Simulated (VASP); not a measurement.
Here is a VASP 6.6.1 calculation.

Contents of POSCAR:

```
Bi2TeSe2
1.0
    2.0601287233      1.1894158729      9.5666450500
   -2.0601287233      1.1894158729      9.5666450500
    0.0000000000     -2.3788317459      9.5666450500
Bi Te Se
2 1 2
Direct
    0.3980600000      0.3980600000      0.3980600000
    0.6019400000      0.6019400000      0.6019400000
    0.0000000000      0.0000000000      0.0000000000
    0.2116000000      0.2116000000      0.2116000000
    0.7884000000      0.7884000000      0.7884000000
```

File INCAR.step1:

```
SYSTEM = Bi2TeSe2
ALGO = Normal
EDIFF = 1E-4
ENCUT = 520
GGA = PE
ISMEAR = 0
LASPH = .True.
LCHARG = .False.
LREAL = .False.
LWAVE = .True.
NBANDS = 32
NELM = 100
PREC = Accurate
SIGMA = 0.05
```

File INCAR.step2:

```
SYSTEM = Bi2TeSe2
ALGO = Normal
EDIFF = 1E-6
ENCUT = 520
ISIF = 2
ISMEAR = 0
ISTART = 1
LASPH = .True.
LCHARG = .False.
LMIXTAU = .True.
LREAL = .False.
LWAVE = .False.
METAGGA = R2SCAN
NBANDS = 32
NELM = 100
PREC = Accurate
SIGMA = 0.05
```

File KPOINTS:

```
k-points
0
Gamma
  6 6 6
  0 0 0
```

Potentials or basis: VASP PAW PBE potentials, release 64 (Bi_d, Te, Se).

The run is started by

```console
$ cat potpaw_PBE.64/Bi_d/POTCAR potpaw_PBE.64/Te/POTCAR potpaw_PBE.64/Se/POTCAR > POTCAR
$ cp INCAR.step1 INCAR
$ mpirun -np 1 vasp_std > vasp.out
$ cp INCAR.step2 INCAR
$ mpirun -np 1 vasp_std > vasp.out
```

(1) Estimate the largest force.

(2) What does it give for the band gap on the k mesh?

## Answers

(1) 2.126 eV/Å.

(2) 0.73 eV.

Caveat: the cell differs from its parent crystal (strain -0.015 along x and y, -0.015 along z); the PAW data sets were made with another functional, which shifts forces and pressure a little; spin-orbit coupling is left out, which moves the levels of the heavy elements.

Time and hardware: the r2SCAN single point behind this (5 atoms in its input) took 38 min of wall time on one MPI rank of Intel Xeon 6975P-C (Granite Rapids). The host was shared with other jobs, which can slow a run.
